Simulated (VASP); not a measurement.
## SiC: single point with PBE

SiC:

```
Si C
1.0
     0.00000    2.10370    2.10370
     2.10370    0.00000    2.10370
     2.10370    2.10370    0.00000
Si C
1 1
Direct
  0.00000 0.00000 0.00000
  0.27200 0.25000 0.23600
```

```yaml
Program: VASP 6.6.1
Task: single point
Functional: PBE
Potentials_or_basis: VASP PAW PBE potentials, release 64 (Si, C)
Cutoff: 600 eV
k_mesh: 2 × 2 × 2
Occupations: gaussian, width 0.01 eV
Spin: no spin polarisation
```

* Pressure: 43.2 GPa
* Largest force: 1.545 eV/Å
* Band gap on the k mesh: 0.58 eV, indirect (least direct gap 4.26 eV)

Forces in eV/Å, atoms in the order of the input:
```
Si  -0.807  0.540  1.202
C    0.807 -0.540 -1.202
```

Stress tensor (GPa, compression positive):
```
43.20 -4.37 -2.08
-4.37 43.34  2.98
-2.08  2.98 42.91
```

Levels at points of the mesh, in eV from the valence-band top:
| k point | band 1 | band 2 | band 3 | band 4 | band 5 | band 6 | band 7 | band 8 |
| --- | --- | --- | --- | --- | --- | --- | --- | --- |
| (0.00, 0.00, 0.00) | -16.74 | -0.53 | -0.15 | 0.00 | 7.15 | 7.30 | 7.35 | 7.51 |
| (0.50, 0.00, 0.00) | -12.58 | -9.85 | -1.34 | -1.19 | 5.86 | 6.95 | 7.12 | 10.18 |
| (0.00, 0.50, 0.00) | -12.66 | -9.69 | -1.56 | -1.14 | 5.88 | 6.71 | 7.20 | 10.18 |
| (0.00, 0.00, 0.50) | -12.70 | -9.59 | -1.59 | -1.23 | 5.92 | 6.70 | 7.10 | 10.18 |
| (0.50, 0.50, 0.50) | -12.68 | -9.64 | -1.59 | -1.18 | 5.90 | 6.70 | 7.15 | 10.18 |
| (0.50, 0.50, 0.00) | -11.04 | -8.67 | -3.90 | -3.68 | 0.58 | 4.04 | 14.80 | 14.91 |
| (0.00, 0.50, 0.50) | -11.04 | -8.67 | -3.85 | -3.71 | 0.58 | 4.03 | 14.82 | 14.89 |
| (0.50, 0.00, 0.50) | -11.04 | -8.68 | -3.81 | -3.75 | 0.58 | 4.02 | 14.84 | 14.88 |

It took 4.9 s on 1 thread of Intel Xeon 8259CL, with other jobs on the host, peak memory 0.13 GiB.

Caveat: the k points lie up to 1.29 Å⁻¹ apart; forces of over 1 eV/Å act on the atoms, so gaps and moduli don't describe the material at rest. A k mesh can miss the band edges.
